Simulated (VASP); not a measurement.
Ta4Br, 5 atoms in the cell. It takes space group Pm-3m (No. 221, cubic). The conventional cell has a = 4.487 Å, b = 4.487 Å, c = 4.487 Å, α = 90.00°, β = 90.00°, γ = 90.00°. Ta (site symmetry 4/mmm) has 2 Br at 2.24 Å within 3.0 Å. Ta (site symmetry m-3m) has 12 Ta at 3.17 Å and 8 Br at 3.89 Å within 4.2 Å. Within 3.0 Å of Br (site symmetry m-3m) lie 6 Ta at 2.24 Å. The cell was generated, and may not be a known phase.

```yaml
Program: VASP 6.6.1
Task: single point
Functional: PBE
Potentials_or_basis: VASP PAW PBE potentials, release 64 (Ta_pv, Br)
Cutoff: 520 eV
k_mesh: 4 × 4 × 4
Occupations: gaussian, width 0.1 eV
Spin: no spin polarisation
Dipole_correction: no
Further_INCAR_settings: ALGO = Normal; EDIFF = 1e-06; NBANDS = 34
```

Potentials or basis: VASP PAW PBE potentials, release 64 (Ta_pv, Br).

Run with:

```bash
$ cat potpaw_PBE.64/Ta_pv/POTCAR potpaw_PBE.64/Br/POTCAR > POTCAR
$ mpirun -np 1 vasp_std > vasp.out
```

Hardware: 1 thread of Intel(R) Xeon(R) 6975P-C (Granite Rapids) (shared host).

**Question.** Estimate the wall time of this run.

**Answer.** It took 17 s on 1 thread of Intel(R) Xeon(R) 6975P-C (Granite Rapids), on a shared host, peak memory 0.2 GiB. Counts: scf iterations 15, k points 10.
